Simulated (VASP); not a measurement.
Set up this calculation in VASP 6.6.1, as the native input.

```yaml
Task: single point
Functional: PBE
Potentials_or_basis: VASP PAW PBE potentials, release 64 (Cs_sv, Br)
Cutoff: 400 eV
k_mesh: 2 × 2 × 2
Occupations: fermi-dirac, width 0.039 eV
Spin: no spin polarisation
Dipole_correction: no
Further_INCAR_settings: ALGO = Normal; EDIFF = 1e-06; NBANDS = 78
```

The structure of CsBr lies in POSCAR:

```
CsBr
1.0
    8.6392009876      0.0000000000      0.0000000000
    0.0000000000      8.6392009876      0.0000000000
    0.0000000000      0.0000000000      8.6392009876
Cs Br
8 8
Direct
    0.0014926149     -0.0051296410     -0.0042814145
    0.0026720064      0.0042595374      0.4949482025
   -0.0013468838      0.5024989008     -0.0022637510
    0.0088503555      0.4983653009      0.4984514200
    0.4955753438      0.0007033058      0.0002965552
    0.5019053274     -0.0028480643      0.5069795235
    0.5044275514      0.5013034199     -0.0021534399
    0.4977401274      0.4980917803      0.4998469194
    0.2446641770      0.2493362526      0.2530312703
    0.2439974487      0.2547474012      0.7558652715
    0.2511581804      0.7506476594      0.2413785723
    0.2585395343      0.7482896867      0.7512501456
    0.7477946177      0.2535180051      0.2483819977
    0.7428913865      0.2414901567      0.7430983501
    0.7505967287      0.7488587208      0.2524329510
    0.7509585677      0.7625676274      0.7488360335
```

These files were run (other wordings do the same):

INCAR

```
SYSTEM = CsBr
PREC     = Accurate       ! precision mode
ENCUT    = 400            ! plane-wave cutoff, eV
EDIFF    = 1E-6           ! SCF threshold, eV
ISMEAR   = -1             ! smearing method
SIGMA    = 0.039          ! smearing width, eV
LREAL    = .False.        ! projectors in reciprocal space
LASPH    = .True.         ! aspherical terms in the spheres
NELM     = 120            ! most SCF steps
ALGO     = Normal         ! electronic algorithm
ISIF     = 2              ! what is computed and relaxed
LWAVE    = .False.        ! write WAVECAR
LCHARG   = .False.        ! write CHGCAR
GGA      = PE             ! functional
NBANDS   = 78             ! bands
GGA_COMPAT= .False.
```

KPOINTS

```
Automatic mesh
0
Gamma
  2 2 2
  0 0 0
```

Potentials or basis: VASP PAW PBE potentials, release 64 (Cs_sv, Br).

Run with:

```sh
$ cat potpaw_PBE.64/Cs_sv/POTCAR potpaw_PBE.64/Br/POTCAR > POTCAR
$ mpirun -np 1 vasp_std > vasp.out
```

Results of the run:

| Quantity | Value |
| --- | --- |
| Pressure | 0.7 GPa |
| Largest force | 0.183 eV/Å |
| Band gap on the k mesh | 4.41 eV |

Caveat: the atoms stand as in a frame of molecular dynamics; spin-orbit coupling is left out, which moves the levels of the heavy elements.

Run time: 7.5 min on 1 thread of Oxide Virtual Turin-like Processor, with other jobs on the host, peak memory 0.5 GiB.
